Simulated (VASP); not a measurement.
# P in VASP: notebook

Runs on P. Level: PBEsol. Tasks: single point.

Program: VASP 6.6.1. These are calculated values, not measurements. Logs are shortened: lines on timing, memory, paths and dates and some standing lists are left out, and cuts for length are marked.

### 1 The cell of the first run

The cell holds a slab with vacuum, 4 atoms: a = 3.087 Å, b = 32.782 Å, c = 4.437 Å, α = 90.00°, β = 90.00°, γ = 90.00°.

### 2 Single point, PBEsol (strain -0.0600 x Voigt [1, 1, 0, 0, 0, 0])

The input, INCAR:

```
ALGO = Normal
EDIFF = 1E-6
ENCUT = 520
GGA = PS
ISIF = 2
ISMEAR = 0
LASPH = True
LCHARG = False
LREAL = False
LWAVE = False
NBANDS = 18
NELM = 60
PREC = Accurate
SIGMA = 0.05
```

The input, KPOINTS:

```
k-points
0
Gamma
  8 1 6
```

The input, POSCAR:

```
P
1.0
    3.0873050756      0.0000000000      0.0000000000
    0.0000000000     32.7822622462      0.0000000000
    0.0000000000      0.0000000000      4.4369100789
P
4
Direct
    0.0000000000      0.9696876236      0.5826201292
    0.0000000000      0.0303123764      0.4173798708
    0.5000000000      0.0303123764      0.0826201292
    0.5000000000      0.9696876236      0.9173798708
```

Potentials or basis: VASP PAW PBE potentials, release 64 (P).

Launch:

```console
$ cat potpaw_PBE.64/P/POTCAR > POTCAR
$ mpirun -np 1 vasp_std > vasp.out
```

OUTCAR:

```text
EDIFF = 1E-6
   ENCUT = 520
   GGA = PS
   ISIF = 2
   ISMEAR = 0
   LASPH = True
   LREAL = False
   NELM = 60
   PREC = Accurate

 ion  position               nearest neighbor table
   1  0.000  0.970  0.583-   2 2.12   4 2.14   4 2.14
   2  0.000  0.030  0.417-   1 2.12   3 2.14   3 2.14
   3  0.500  0.030  0.083-   4 2.12   2 2.14   2 2.14
   4  0.500  0.970  0.917-   3 2.12   1 2.14   1 2.14

  LATTYP: Found a simple orthorhombic cell.
 ALAT       =     3.0873050756
 B/A-ratio  =     1.4371466280
 C/A-ratio  =    10.6184071361

  Lattice vectors:

 A1 = (  -3.0873050756,   0.0000000000,   0.0000000000)
 A2 = (   0.0000000000,   0.0000000000,   4.4369100789)
 A3 = (   0.0000000000,  32.7822622462,   0.0000000000)

Analysis of symmetry for initial positions (statically):
=====================================================================
 Subroutine PRICEL returns:
 Original cell was already a primitive cell.

 Routine SETGRP: Setting up the symmetry group for a
 simple orthorhombic supercell.

 Subroutine GETGRP returns: Found  8 space group operations
 (whereof  4 operations were pure point group operations)
 out of a pool of  8 trial point group operations.

The static configuration has the point symmetry C_2h.
 The point group associated with its full space group is D_2h.

Analysis of symmetry for dynamics (positions and initial velocities):
=====================================================================
 Subroutine PRICEL returns:
 Original cell was already a primitive cell.

 Routine SETGRP: Setting up the symmetry group for a
 simple orthorhombic supercell.

 Subroutine GETGRP returns: Found  8 space group operations
 (whereof  4 operations were pure point group operations)
 out of a pool of  8 trial point group operations.

The dynamic configuration has the point symmetry C_2h.
 The point group associated with its full space group is D_2h.

 Subroutine INISYM returns: Found  8 space group operations
 (whereof  4 operations are pure point group operations),
 and found     1 'primitive' translations

----------------------------------------------------------------------------------------

                                     Primitive cell

  volume of cell :     449.0545

  direct lattice vectors                    reciprocal lattice vectors
     3.087305076  0.000000000  0.000000000     0.323907089  0.000000000  0.000000000
     0.000000000 32.782262246  0.000000000     0.000000000  0.030504301  0.000000000
     0.000000000  0.000000000  4.436910079     0.000000000  0.000000000  0.225382075

  length of vectors
     3.087305076 32.782262246  4.436910079     0.323907089  0.030504301  0.225382075

  position of ions in fractional coordinates (direct lattice)
     0.000000000  0.969687624  0.582620129
     0.000000000  0.030312376  0.417379871
     0.500000000  0.030312376  0.082620129
     0.500000000  0.969687624  0.917379871

  ion indices of the primitive-cell ions
   primitive index   ion index
                 1           1
                 2           2
                 3           3
                 4           4

----------------------------------------------------------------------------------------

 KPOINTS: k-points

Automatic generation of k-mesh.
 Grid dimensions read from file:
 generate k-points for:    8    1    6

 Generating k-lattice:

  Cartesian coordinates                     Fractional coordinates (reciprocal lattice)
     0.040488386  0.000000000  0.000000000     0.125000000  0.000000000  0.000000000
     0.000000000  0.030504301  0.000000000     0.000000000  1.000000000  0.000000000
     0.000000000  0.000000000  0.037563679     0.000000000  0.000000000  0.166666667

  Length of vectors
     0.040488386  0.030504301  0.037563679

  Shift w.r.t. Gamma in fractional coordinates (k-lattice)
     0.000000000  0.000000000  0.000000000

 Subroutine IBZKPT returns following result:
 ===========================================

 Found     20 irreducible k-points:

 Following reciprocal coordinates:
            Coordinates               Weight
  0.000000  0.000000  0.000000      1.000000
  0.125000  0.000000  0.000000      2.000000
  0.250000  0.000000  0.000000      2.000000
  0.375000  0.000000  0.000000      2.000000
  0.500000  0.000000  0.000000      1.000000
  0.000000  0.000000  0.166667      2.000000
[... 12 lines left out ...]
  0.375000  0.000000  0.500000      2.000000
  0.500000  0.000000  0.500000      1.000000
   k-points           NKPTS =     20   k-points in BZ     NKDIM =     20   number of bands    NBANDS=     18
   number of dos      NEDOS =    301   number of ions     NIONS =      4
   total plane-waves  NPLWV = 216000
   dimension x,y,z NGX =    24 NGY =  250 NGZ =   36
   dimension x,y,z NGXF=    48 NGYF=  500 NGZF=   72
   ions per type =               4
   NGX,Y,Z   is equivalent  to a cutoff of  12.92, 12.68, 13.49 a.u.
   NGXF,Y,Z  is equivalent  to a cutoff of  25.85, 25.36, 26.98 a.u.
 SYSTEM =  unknown system
   PREC   = accura    normal or accurate (medium, high low for compatibility)
   ISTART =      0    job   : 0-new  1-cont  2-samecut
   ICHARG =      2    charge: 1-file 2-atom 10-const
   ISPIN  =      1    spin polarized calculation?
   LNONCOLLINEAR =      F non collinear calculations
   LSORBIT =      F    spin-orbit coupling
   LASPH  =      T    aspherical Exc in radial PAW
   ENCUT  =  520.0 eV  38.22 Ry    6.18 a.u.   5.74 60.95  8.25*2*pi/ulx,y,z
   NELM   =     60;   NELMIN=  2; NELMDL= -5     # of ELM steps
   EDIFF  = 0.1E-05   stopping-criterion for ELM
   LREAL  =      F    real-space projection
   EDIFFG = 0.1E-04   stopping-criterion for IOM
   NSW    =      0    number of steps for IOM
   IBRION =     -1    ionic relax: 0-MD 1-quasi-New 2-CG
   NFREE  =      0    steps in history (QN), initial steepest desc. (CG)
   ISIF   =      2    stress and relaxation
   ISYM   =      2    0-nonsym 1-usesym 2-fastsym
   POTIM  = 0.5000    time-step for ionic-motion
   TEBEG  =    0.0;   TEEND  =   0.0 temperature during run
   PSTRESS=    0.0 pullay stress
   NELECT =      20.0000    total number of electrons
   NUPDOWN=      -1.0000    fix difference up-down
   EMIN   =  10.00;   EMAX   =-10.00  energy-range for DOS
   EFERMI =   0.00;   METHOD = LEGACY
   ISMEAR =     0;   SIGMA  =   0.05  broadening in eV -4-tet -1-fermi 0-gaus
   EFERMI_NEDOS =   21; number of points for ismear=-14 and -15
   IALGO  =     38    algorithm
   IMIX   =      4    mixing-type and parameters
     AMIX     =   0.40;   BMIX     =  1.00
     AMIX_MAG =   1.60;   BMIX_MAG =  1.00
  volume/ion in A,a.u.               =     112.26       757.59
  Fermi-wavevector in a.u.,A,eV,Ry     =   0.580299  1.096606  4.581720  0.336747
  Thomas-Fermi vector in A             =   1.624351
   LORBIT       =      0    0 simple, 1 ext, 2 COOP (PROOUT), +10 PAW based schemes
   GGA     = PS    functional components
   LHFCALC =     F    Hartree Fock is set to
   AEXX    =    0.0000 exact exchange contribution
   IVDW    =     0    specifies the selected vdW correction
   LEPSILON=     F    determine dielectric tensor
   LRPA    =     F    only Hartree local field effects (RPA)
 non-spin polarized calculation
 Gauss-broadening in eV      SIGMA  =   0.05
  energy-cutoff  :      520.00
  volume of cell :      449.05
 maximum number of plane-waves:     12164
 NGX is ok and might be reduce to    24

 number of electron      20.0000003 magnetization

 Free energy of the ion-electron system (eV)
  ---------------------------------------------------
  ext. energy  EPLUGINS =         0.00000000
  ---------------------------------------------------
  free energy    TOTEN  =       -22.45072105 eV

  energy without entropy =      -22.45072105  energy(sigma->0) =      -22.45072105

 E-fermi :  -2.8655     XC(G=0):  -1.9359

 val. band max:       -3.1350838122   @ k =   0.1250   0.0000   0.0000
 cond. band min:      -2.3346112276   @ k =   0.3750   0.0000   0.0000
 fundamental gap:      0.8004725846
 Fermi energy:        -2.8654613089

 k-point     1 :       0.0000    0.0000    0.0000
  band No.  band energies     occupation
      1     -19.2875      2.00000
      2     -16.1943      2.00000
      3     -12.9201      2.00000
      4      -9.5191      2.00000
      5      -8.7047      2.00000
      6      -7.5568      2.00000
[... 10 lines left out ...]
     17       1.8836      0.00000
     18       2.0307      0.00000

 k-point     2 :       0.1250    0.0000    0.0000
  band No.  band energies     occupation
      1     -19.0708      2.00000
      2     -15.9702      2.00000
      3     -12.9243      2.00000
      4      -9.3518      2.00000
      5      -8.5035      2.00000
      6      -7.5490      2.00000
[... 10 lines left out ...]
     17       2.1313      0.00000
     18       2.2636      0.00000

 k-point     3 :       0.2500    0.0000    0.0000
  band No.  band energies     occupation
      1     -18.4270      2.00000
      2     -15.3007      2.00000
      3     -13.2491      2.00000
      4      -9.0591      2.00000
      5      -8.8999      2.00000
      6      -8.6614      2.00000
[... 10 lines left out ...]
     17       2.3796      0.00000
     18       2.8683      0.00000

 k-point     4 :       0.3750    0.0000    0.0000
  band No.  band energies     occupation
      1     -17.3791      2.00000
      2     -14.4302      2.00000
      3     -14.1948      2.00000
      4     -10.7716      2.00000
      5      -9.2640      2.00000
      6      -8.4353      2.00000
[... 10 lines left out ...]
     17       3.3287      0.00000
     18       3.3607      0.00000

 k-point     5 :       0.5000    0.0000    0.0000
  band No.  band energies     occupation
      1     -15.9870      2.00000
      2     -15.9870      2.00000
      3     -12.6710      2.00000
      4     -12.6710      2.00000
      5      -8.6597      2.00000
      6      -8.6597      2.00000
[... 10 lines left out ...]
     17       3.6425      0.00000
     18       3.6425      0.00000

 k-point     6 :       0.0000    0.0000    0.1667
  band No.  band energies     occupation
      1     -19.1289      2.00000
      2     -16.4401      2.00000
      3     -13.0205      2.00000
      4     -10.0621      2.00000
      5      -7.9582      2.00000
      6      -7.5852      2.00000
[... 10 lines left out ...]
     17       2.0935      0.00000
     18       2.2782      0.00000

 k-point     7 :       0.1250    0.0000    0.1667
  band No.  band energies     occupation
      1     -18.9131      2.00000
      2     -16.2240      2.00000
      3     -12.9663      2.00000
      4      -9.9101      2.00000
      5      -8.1508      2.00000
      6      -7.4823      2.00000
[... 10 lines left out ...]
     17       1.8982      0.00000
     18       2.3420      0.00000

 k-point     8 :       0.2500    0.0000    0.1667
  band No.  band energies     occupation
      1     -18.2729      2.00000
      2     -15.5940      2.00000
      3     -13.0840      2.00000
      4      -9.6797      2.00000
      5      -9.3976      2.00000
      6      -8.2271      2.00000
[... 10 lines left out ...]
     17       3.0400      0.00000
     18       3.0664      0.00000
[... 145 lines left out ...]
     17       3.2313      0.00000
     18       3.2313      0.00000

 k-point    16 :       0.0000    0.0000    0.5000
  band No.  band energies     occupation
      1     -17.9540      2.00000
      2     -17.9540      2.00000
      3     -12.1973      2.00000
      4     -12.1973      2.00000
      5      -6.4474      2.00000
      6      -6.4474      2.00000
[... 10 lines left out ...]
     17       2.7646      0.00000
     18       2.7646      0.00000

 k-point    17 :       0.1250    0.0000    0.5000
  band No.  band energies     occupation
      1     -17.7446      2.00000
      2     -17.7446      2.00000
      3     -12.0482      2.00000
      4     -12.0482      2.00000
      5      -6.9427      2.00000
      6      -6.9427      2.00000
[... 10 lines left out ...]
     17       3.0870      0.00000
     18       3.0870      0.00000

 k-point    18 :       0.2500    0.0000    0.5000
  band No.  band energies     occupation
      1     -17.1316      2.00000
      2     -17.1316      2.00000
      3     -11.7864      2.00000
      4     -11.7864      2.00000
      5      -8.9711      2.00000
      6      -8.9711      2.00000
[... 10 lines left out ...]
     17       3.8590      0.00000
     18       3.8590      0.00000

 k-point    19 :       0.3750    0.0000    0.5000
  band No.  band energies     occupation
      1     -16.1981      2.00000
      2     -16.1981      2.00000
      3     -12.4315      2.00000
      4     -12.4315      2.00000
      5      -9.4472      2.00000
      6      -9.4472      2.00000
[... 10 lines left out ...]
     17       3.6838      0.00000
     18       3.6838      0.00000

 k-point    20 :       0.5000    0.0000    0.5000
  band No.  band energies     occupation
      1     -15.4959      2.00000
      2     -15.4959      2.00000
      3     -13.3064      2.00000
      4     -13.3064      2.00000
      5      -8.5933      2.00000
      6      -8.5933      2.00000
[... 10 lines left out ...]
     17       3.4348      0.00000
     18       3.4348      0.00000

------------------------ aborting loop because EDIFF is reached ----------------------------------------

  FORCE on cell =-STRESS in cart. coord.  units (eV):
  Direction    XX          YY          ZZ          XY          YZ          ZX
  --------------------------------------------------------------------------------------
  -------------------------------------------------------------------------------------
  Total        7.6247889      5.5792549      3.3655260      0.0000000      0.0000000      0.0000000
  in kB       27.2044100     19.9061691     12.0078273      0.0000000      0.0000000      0.0000000
  external PRESSURE =      19.7061355 kB  Pullay stress =       0.0000000 kB

 VOLUME and BASIS-vectors are now :
 -----------------------------------------------------------------------------
  energy-cutoff  :      520.00
  volume of cell :      449.05
      direct lattice vectors                 reciprocal lattice vectors
     3.087305076  0.000000000  0.000000000     0.323907089  0.000000000  0.000000000
     0.000000000 32.782262246  0.000000000     0.000000000  0.030504301  0.000000000
     0.000000000  0.000000000  4.436910079     0.000000000  0.000000000  0.225382075

 POSITION                                       TOTAL-FORCE (eV/Angst)
 -----------------------------------------------------------------------------------
      0.00000     31.78855      2.58503        -0.000000     -1.408242     -0.090268
      0.00000      0.99371      1.85188         0.000000      1.408242      0.090268
      1.54365      0.99371      0.36658        -0.000000      1.408242     -0.090268
      1.54365     31.78855      4.07033         0.000000     -1.408242      0.090268
 -----------------------------------------------------------------------------------
    total drift:                               -0.000000      0.000000     -0.000000

  FREE ENERGIE OF THE ION-ELECTRON SYSTEM (eV)
  ---------------------------------------------------
  free  energy   TOTEN  =       -22.4507210545 eV

  energy  without entropy=      -22.4507210545  energy(sigma->0) =      -22.45072105
```

It took 5 min on 1 thread of AMD EPYC 7R43 (Zen 3), shared host; peak memory 0.5 GiB.

What came out:

```yaml
Free_energy: -22.4507 eV
Largest_force: 1.411 eV/Å
Band_gap_on_the_k_mesh: 0.80 eV (least direct gap 1.00 eV)
```

Forces on the atoms (eV/Å):
```
P    0.000 -1.408 -0.090
P    0.000  1.408  0.090
P    0.000  1.408 -0.090
P    0.000 -1.408  0.090
```

Levels at points of the mesh, in eV from the valence-band top:
| k point | band 8 | band 9 | band 10 | band 11 | band 12 | band 13 |
| --- | --- | --- | --- | --- | --- | --- |
| (0.00, 0.00, 0.00) | -2.12 | -1.04 | -0.09 | 0.91 | 2.09 | 3.72 |
| (0.50, 0.00, 0.00) | -3.00 | -2.10 | -2.10 | 1.11 | 1.11 | 1.87 |
| (0.00, 0.00, 0.50) | -2.09 | -1.37 | -1.37 | 2.90 | 2.90 | 3.99 |
| (0.50, 0.00, 0.50) | -5.04 | -1.11 | -1.11 | 2.68 | 2.68 | 3.79 |

Caveat: the cell differs from its parent crystal (strain -0.0600 x Voigt [1, 1, 0, 0, 0, 0]); there is no dipole correction, which matters where the two faces differ; the PAW data sets were made with another functional, which shifts forces and pressure a little.

### 3 Single point, PBEsol (strain -0.0450 x Voigt [1, 1, 0, 0, 0, 0])

The input, INCAR:

```
SYSTEM = P
PREC     = Accurate       ! precision mode
ENCUT    = 520            ! plane-wave cutoff, eV
EDIFF    = 1E-6           ! SCF threshold, eV
ISMEAR   = 0              ! smearing method
SIGMA    = 0.05           ! smearing width, eV
LREAL    = .FALSE.        ! projectors in reciprocal space
LASPH    = .TRUE.         ! aspherical terms in the spheres
NELM     = 60             ! most SCF steps
ALGO     = Normal         ! electronic algorithm
ISIF     = 2              ! what is computed and relaxed
LWAVE    = .FALSE.        ! write WAVECAR
LCHARG   = .FALSE.        ! write CHGCAR
GGA      = PS             ! functional
NBANDS   = 18             ! bands
```

The input, KPOINTS:

```
Automatic mesh
0
G
  8 1 6
  0 0 0
```

POSCAR, as its differences from that of step 2:

```diff
@@ -2,4 +2,4 @@
 1.0
-    3.0873050756      0.0000000000      0.0000000000
-    0.0000000000     32.7822622462      0.0000000000
+    3.1365705821      0.0000000000      0.0000000000
+    0.0000000000     33.3053834522      0.0000000000
     0.0000000000      0.0000000000      4.4369100789
```

Potentials or basis: VASP PAW PBE potentials, release 64 (P).

Launch:

```console
$ cat potpaw_PBE.64/P/POTCAR > POTCAR
$ mpirun -np 1 vasp_std > vasp.out
```

Wall time 5.4 min (1 thread of AMD EPYC 7R43 (Zen 3), shared host); peak memory 0.48 GiB.

The run converged. Its results:

```yaml
Free_energy: -22.6305 eV
Largest_force: 0.990 eV/Å
Band_gap_on_the_k_mesh: 0.86 eV (least direct gap 0.92 eV)
```

Forces in eV/Å, atoms in the order of the input:
```
P    0.000 -0.988 -0.060
P    0.000  0.988  0.060
P    0.000  0.988 -0.060
P    0.000 -0.988  0.060
```

Levels at points of the mesh, in eV from the valence-band top:
```
           k point  band 7  band 8  band 9  band 10  band 11  band 12  band 13  band 14
(0.00, 0.00, 0.00)   -3.18   -2.05   -1.23    -0.05     0.87     1.94     3.46     3.72
(0.50, 0.00, 0.00)   -2.93   -2.93   -2.08    -2.08     1.15     1.15     1.88     1.88
(0.00, 0.00, 0.50)   -2.22   -2.22   -1.26    -1.26     2.71     2.71     3.91     3.91
(0.50, 0.00, 0.50)   -5.01   -5.01   -1.15    -1.15     2.61     2.61     3.93     3.93
```

Caveat: the cell differs from its parent crystal (strain -0.0450 x Voigt [1, 1, 0, 0, 0, 0]); there is no dipole correction, which matters where the two faces differ; the PAW data sets were made with another functional, which shifts forces and pressure a little.
